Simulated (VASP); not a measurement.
# W2CO2 in VASP: relaxation of the atoms with PBE+D3(BJ)

Aim: the relaxation of the atoms of W2CO2 with PBE+D3(BJ).

Everything below comes from runs of VASP 6.6.1. Logs are shortened: lines on timing, memory, paths and dates and some standing lists are left out, and cuts for length are marked.

## (1) The cell of the first run

The cell holds a slab with vacuum, 5 atoms: a = 2.866 Å, b = 2.866 Å, c = 22.251 Å, α = 90.00°, β = 90.00°, γ = 120.00°.

## (2) Relaxation of the atoms, PBE+D3(BJ)

INCAR

```
  PREC = Accurate
  ENCUT = 520
  EDIFF = 1E-7
  ISMEAR = 0
  SIGMA = 0.05
  LREAL = F
  LASPH = T
  NELM = 120
  ALGO = Normal
  ISIF = 2
  LWAVE = F
  LCHARG = F
  LDIPOL = T
  IDIPOL = 3
  DIPOL = 0.5 0.5 0.500
  GGA = PE
  IVDW = 12
  IBRION = 2
  NSW = 60
  EDIFFG = -0.04
  GGA_COMPAT = F
  NELMIN = 4
  NELMDL = -8
```

KPOINTS

```
Automatic mesh
0
Gamma
  12 12 1
```

POSCAR

```
W2CO2
1.0
    2.8664227699      0.0000000000      0.0000000000
   -1.4332113850      2.4823949368      0.0000000000
    0.0000000000      0.0000000000     22.2514403011
W C O
2 1 2
Direct
    0.3333333333      0.6666666667      0.5626772440
    0.6666666667      0.3333333333      0.4373227559
    0.0000000000      0.0000000000      0.4999999997
    0.0000000000      0.0000000000      0.6180022558
    0.0000000000      0.0000000000      0.3819977442
```

Potentials or basis: VASP PAW PBE potentials, release 64 (W_sv, C, O).

Command:

```sh
$ cat potpaw_PBE.64/W_sv/POTCAR potpaw_PBE.64/C/POTCAR potpaw_PBE.64/O/POTCAR > POTCAR
$ mpirun -np 1 vasp_std > vasp.out
```

OUTCAR:

```text
PREC = Accurate
   ENCUT = 520
   EDIFF = 1E-7
   ISMEAR = 0
   LREAL = F
   LASPH = T
   NELM = 120
   ISIF = 2
   GGA = PE
   IVDW = 12
   IBRION = 2
   NSW = 60
   EDIFFG = -0.04
   NELMIN = 4
   NELMDL = -8
 IVDW          = 12

 ion  position               nearest neighbor table
   1  0.333  0.667  0.563-   4 2.06   4 2.06   4 2.06   3 2.16   3 2.16   3 2.16   2 3.24   2 3.24
                             2 3.24
   2  0.667  0.333  0.437-   5 2.06   5 2.06   5 2.06   3 2.16   3 2.16   3 2.16   1 3.24   1 3.24
                             1 3.24
   3  0.000  0.000  0.500-   2 2.16   2 2.16   2 2.16   1 2.16   1 2.16   1 2.16
   4  0.000  0.000  0.618-   1 2.06   1 2.06   1 2.06
   5  0.000  0.000  0.382-   2 2.06   2 2.06   2 2.06

  LATTYP: Found a hexagonal cell.
 ALAT       =     2.8664227699
 C/A-ratio  =     7.7627907979

  Lattice vectors:

 A1 = (   2.8664227699,   0.0000000000,   0.0000000000)
 A2 = (  -1.4332113850,   2.4823949368,   0.0000000000)
 A3 = (   0.0000000000,   0.0000000000,  22.2514403011)

Analysis of symmetry for initial positions (statically):
=====================================================================
 Subroutine PRICEL returns:
 Original cell was already a primitive cell.

 Routine SETGRP: Setting up the symmetry group for a
 hexagonal supercell.

 Subroutine GETGRP returns: Found 12 space group operations
 (whereof 12 operations were pure point group operations)
 out of a pool of 24 trial point group operations.

The static configuration has the point symmetry D_3d.

Analysis of symmetry for dynamics (positions and initial velocities):
=====================================================================
 Subroutine PRICEL returns:
 Original cell was already a primitive cell.

 Routine SETGRP: Setting up the symmetry group for a
 hexagonal supercell.

 Subroutine GETGRP returns: Found 12 space group operations
 (whereof 12 operations were pure point group operations)
 out of a pool of 24 trial point group operations.

The dynamic configuration has the point symmetry D_3d.

 Subroutine INISYM returns: Found 12 space group operations
 (whereof 12 operations are pure point group operations),
 and found     1 'primitive' translations

----------------------------------------------------------------------------------------

                                     Primitive cell

  volume of cell :     158.3322

  direct lattice vectors                    reciprocal lattice vectors
     2.866422770  0.000000000  0.000000000     0.348866891  0.201418393  0.000000000
    -1.433211385  2.482394937  0.000000000     0.000000000  0.402836787  0.000000000
     0.000000000  0.000000000 22.251440301     0.000000000  0.000000000  0.044940911

  length of vectors
     2.866422770  2.866422770 22.251440301     0.402836787  0.402836787  0.044940911

  position of ions in fractional coordinates (direct lattice)
     0.333333333  0.666666667  0.562677244
     0.666666667  0.333333333  0.437322756
     0.000000000  0.000000000  0.500000000
     0.000000000  0.000000000  0.618002256
     0.000000000  0.000000000  0.381997744

  ion indices of the primitive-cell ions
   primitive index   ion index
                 1           1
                 2           2
                 3           3
                 4           4
                 5           5

----------------------------------------------------------------------------------------

 KPOINTS: Automatic mesh

Automatic generation of k-mesh.
 Grid dimensions read from file:
 generate k-points for:   12   12    1

 Generating k-lattice:

  Cartesian coordinates                     Fractional coordinates (reciprocal lattice)
     0.029072241  0.016784866  0.000000000     0.083333333  0.000000000  0.000000000
     0.000000000  0.033569732  0.000000000     0.000000000  0.083333333  0.000000000
     0.000000000  0.000000000  0.044940911     0.000000000  0.000000000  1.000000000

  Length of vectors
     0.033569732  0.033569732  0.044940911

  Shift w.r.t. Gamma in fractional coordinates (k-lattice)
     0.000000000  0.000000000  0.000000000

 Subroutine IBZKPT returns following result:
 ===========================================

 Found     19 irreducible k-points:

 Following reciprocal coordinates:
            Coordinates               Weight
  0.000000  0.000000  0.000000      1.000000
  0.083333 -0.000000  0.000000      6.000000
  0.166667 -0.000000  0.000000      6.000000
  0.250000 -0.000000  0.000000      6.000000
  0.333333 -0.000000  0.000000      6.000000
  0.416667 -0.000000  0.000000      6.000000
[... 11 lines left out ...]
  0.333333  0.250000  0.000000     12.000000
  0.333333  0.333333  0.000000      2.000000
   k-points           NKPTS =     19   k-points in BZ     NKDIM =     19   number of bands    NBANDS=     26
   number of dos      NEDOS =    301   number of ions     NIONS =      5
   total plane-waves  NPLWV =  96768
   dimension x,y,z NGX =    24 NGY =   24 NGZ =  168
   dimension x,y,z NGXF=    48 NGYF=   48 NGZF=  336
   ions per type =               2   1   2
   NGX,Y,Z   is equivalent  to a cutoff of  13.92, 13.92, 12.55 a.u.
   NGXF,Y,Z  is equivalent  to a cutoff of  27.84, 27.84, 25.10 a.u.
 SYSTEM =  unknown system
   PREC   = accura    normal or accurate (medium, high low for compatibility)
   ISTART =      0    job   : 0-new  1-cont  2-samecut
   ICHARG =      2    charge: 1-file 2-atom 10-const
   ISPIN  =      1    spin polarized calculation?
   LNONCOLLINEAR =      F non collinear calculations
   LSORBIT =      F    spin-orbit coupling
   LASPH  =      T    aspherical Exc in radial PAW
   ENCUT  =  520.0 eV  38.22 Ry    6.18 a.u.   5.33  5.33 41.37*2*pi/ulx,y,z
   NELM   =    120;   NELMIN=  4; NELMDL= -8     # of ELM steps
   EDIFF  = 0.1E-06   stopping-criterion for ELM
   LREAL  =      F    real-space projection
   EDIFFG = -.4E-01   stopping-criterion for IOM
   NSW    =     60    number of steps for IOM
   IBRION =      2    ionic relax: 0-MD 1-quasi-New 2-CG
   NFREE  =      1    steps in history (QN), initial steepest desc. (CG)
   ISIF   =      2    stress and relaxation
   ISYM   =      2    0-nonsym 1-usesym 2-fastsym
   POTIM  = 0.5000    time-step for ionic-motion
   TEBEG  =    0.0;   TEEND  =   0.0 temperature during run
   PSTRESS=    0.0 pullay stress
   NELECT =      44.0000    total number of electrons
   NUPDOWN=      -1.0000    fix difference up-down
   EMIN   =  10.00;   EMAX   =-10.00  energy-range for DOS
   EFERMI =   0.00;   METHOD = LEGACY
   ISMEAR =     0;   SIGMA  =   0.05  broadening in eV -4-tet -1-fermi 0-gaus
   EFERMI_NEDOS =   21; number of points for ismear=-14 and -15
   IALGO  =     38    algorithm
   IMIX   =      4    mixing-type and parameters
     AMIX     =   0.40;   BMIX     =  1.00
     AMIX_MAG =   1.60;   BMIX_MAG =  1.00
  volume/ion in A,a.u.               =      31.67       213.70
  Fermi-wavevector in a.u.,A,eV,Ry     =   1.068323  2.018838 15.528525  1.141314
  Thomas-Fermi vector in A             =   2.203968
   LORBIT       =      0    0 simple, 1 ext, 2 COOP (PROOUT), +10 PAW based schemes
   GGA     = PE    functional components
   LHFCALC =     F    Hartree Fock is set to
   AEXX    =    0.0000 exact exchange contribution
   IVDW    =    12    specifies the selected vdW correction
   LEPSILON=     F    determine dielectric tensor
   LRPA    =     F    only Hartree local field effects (RPA)
 conjugate gradient relaxation of ions
 non-spin polarized calculation
 Gauss-broadening in eV      SIGMA  =   0.05
  energy-cutoff  :      520.00
  volume of cell :      158.33
 maximum number of plane-waves:      4295
 NGX is ok and might be reduce to    24
   NGX = 11   NGY = 11   NGZ = 83

--------------------------------------- Ionic step        1  -------------------------------------------

 number of electron      43.9999998 magnetization

 Free energy of the ion-electron system (eV)
  ---------------------------------------------------
  ext. energy  EPLUGINS =         0.00000000
  ---------------------------------------------------
  free energy    TOTEN  =       -50.41127609 eV

  energy without entropy =      -50.41072669  energy(sigma->0) =      -50.41100139

------------------------ aborting loop because EDIFF is reached ----------------------------------------

 Edisp (eV)   -1.27869

 E8    (eV) :    -0.5924

  FORCE on cell =-STRESS in cart. coord.  units (eV):
  Direction    XX          YY          ZZ          XY          YZ          ZX
  --------------------------------------------------------------------------------------
  -------------------------------------------------------------------------------------
  Total       0.64087     0.64087     0.56938    -0.00000     0.00000     0.00000
  in kB       6.48503     6.48503     5.76159    -0.00000     0.00000     0.00000
  external pressure =        6.24 kB  Pullay stress =        0.00 kB
[... 110 lines left out ...]
  energy  without entropy=      -51.6902833138  energy(sigma->0) =      -51.69056503

--------------------------------------- Ionic step        4  -------------------------------------------

 number of electron      43.9999994 magnetization

 dipolmoment           0.000000      0.000000      0.000000 electrons x Angstroem

 Free energy of the ion-electron system (eV)
  ---------------------------------------------------
  ext. energy  EPLUGINS =         0.00000000
  ---------------------------------------------------
  free energy    TOTEN  =       -50.41338535 eV

  energy without entropy =      -50.41283587  energy(sigma->0) =      -50.41311061

 E-fermi :  -1.7193     XC(G=0):  -4.7270

 val. band max:       -1.8167671329   @ k =   0.5000  -0.0000   0.0000
 cond. band min:      -1.7140713540   @ k =   0.0000   0.0000   0.0000
 fundamental gap:      0.1026957790
 Fermi energy:        -1.7192910289

 k-point     1 :       0.0000    0.0000    0.0000
  band No.  band energies     occupation
      1     -76.5461      2.00000
      2     -76.5360      2.00000
      3     -41.0087      2.00000
      4     -40.7828      2.00000
      5     -40.3499      2.00000
      6     -40.3499      2.00000
[... 540 lines left out ...]
     25       2.3246      0.00000
     26       3.2137      0.00000

------------------------ aborting loop because EDIFF is reached ----------------------------------------

 vacuum level on the upper side and lower side of the slab       (xc-potential included)        -0.154        -0.154

 Edisp (eV)   -1.27790

 E8    (eV) :    -0.5921

  FORCE on cell =-STRESS in cart. coord.  units (eV):
  Direction    XX          YY          ZZ          XY          YZ          ZX
  --------------------------------------------------------------------------------------
  -------------------------------------------------------------------------------------
  Total       0.49076     0.49076     0.11852    -0.00000     0.00000     0.00000
  in kB       4.96606     4.96606     1.19936    -0.00000     0.00000     0.00000
  external pressure =        3.71 kB  Pullay stress =        0.00 kB
[... 20 lines left out ...]
  FREE ENERGIE OF THE ION-ELECTRON SYSTEM (eV)
  ---------------------------------------------------
  free  energy   TOTEN  =       -51.6912883380 eV

  energy  without entropy=      -51.6907388551  energy(sigma->0) =      -51.69101360

 reached required accuracy - stopping structural energy minimisation

 vacuum level on the upper side and lower side of the slab         5.106         5.106
```

Wall time 9.8 min (1 thread of Intel Xeon 8259CL, shared host); peak memory 0.36 GiB.

Results:

```yaml
Free_energy: -51.6913 eV
Energy_gained_by_relaxing: 0.3 meV/atom
Ionic_steps: 4
Largest_force_after_relaxing: 0.032 eV/Å
Band_gap_on_the_k_mesh: zero (filled and empty bands touch)
Dispersion_energy_per_atom: -0.256 eV
```

Forces on the atoms (eV/Å):
```
W    0.000  0.000  0.032
W    0.000  0.000 -0.032
C    0.000  0.000  0.000
O    0.000  0.000  0.020
O    0.000  0.000 -0.020
```

The path:
| step | energy change (eV) | largest force (eV/Å) | pressure (GPa) |
| --- | --- | --- | --- |
| 1 | 0.0000 | 0.1815 | 0.62 |
| 2 | 0.0010 | 0.3377 | 0.30 |
| 3 | -0.0009 | 0.0727 | 0.49 |
| 4 | -0.0013 | 0.0324 | 0.37 |

Final structure:
```xyz
5
Lattice="2.8664 0.0000 0.0000 -1.4332 2.4824 0.0000 0.0000 0.0000 22.2514" Properties=species:S:1:pos:R:3 pbc="T T T"
W     0.0000    1.6549   12.5206
W     1.4332    0.8275    9.7309
C     2.8664    0.0000   11.1257
O    -1.4332    2.4824   13.7581
O     2.8664    0.0000    8.4933
```

Levels at points of the mesh, in eV from the Fermi level:
```tsv
k point	band 19	band 20	band 21	band 22	band 23	band 24	band 25	band 26
(0.00, 0.00, 0.00)	-2.86	-2.27	-0.46	0.01	0.01	1.33	2.35	2.35
(0.50, 0.00, 0.00)	-2.62	-2.36	-1.80	-0.10	2.90	3.01	4.05	4.31
```

Caveat: spin-orbit coupling is left out, which moves the levels of the heavy elements.

The gap in the log of VASP goes by the Fermi energy; the results here count the filled bands.